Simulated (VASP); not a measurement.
Set up this calculation in VASP 6.6.1, as the native input.

```
Task                   : single point
Functional             : PBE
Potentials or basis    : VASP PAW PBE potentials, release 64 (Y_sv, N)
Cutoff                 : 600 eV
k mesh                 : 3 × 3 × 3
Occupations            : gaussian, width 0.1 eV
Spin                   : no spin polarisation
Dipole correction      : no
Further INCAR settings : ALGO = Normal; EDIFF = 1e-06; NBANDS = 15
```

The structure of YN lies in POSCAR:

```
YN
1.0
    0.0000000000      2.3955162967      2.3955162967
    2.3955162967      0.0000000000      2.3955162967
    2.3955162967      2.3955162967      0.0000000000
Y N
1 1
Direct
    0.0000000000      0.0000000000      0.0000000000
    0.7500000000      0.7500000000      0.7500000000
```

These files were run (other wordings do the same):

INCAR

```
SYSTEM = YN
PREC = Accurate
ENCUT = 600
EDIFF = 1E-6
ISMEAR = 0
SIGMA = 0.1
LREAL = .FALSE.
LASPH = .TRUE.
NELM = 120
ALGO = Normal
ISIF = 2
LWAVE = .FALSE.
LCHARG = .TRUE.
GGA = PE
LELF = .TRUE.
LVHAR = .TRUE.
NBANDS = 15
GGA_COMPAT = .FALSE.
```

KPOINTS

```
regular mesh
0
G
  3 3 3
  0 0 0
```

Potentials or basis: VASP PAW PBE potentials, release 64 (Y_sv, N).

Run with:

```sh
$ cat potpaw_PBE.64/Y_sv/POTCAR potpaw_PBE.64/N/POTCAR > POTCAR
$ mpirun -np 1 vasp_std > vasp.out
```

Results of the run:

```json
{"Pressure": "59.6 GPa", "Band gap on the k mesh": "3.31 eV"}
```

Caveat: the k points lie up to 0.76 Å⁻¹ apart; an odd mesh through Γ misses points on the zone boundary, where band edges can lie.

It took 22 s on 1 thread of Intel Xeon 8259CL, on a shared host, peak memory 0.17 GiB.
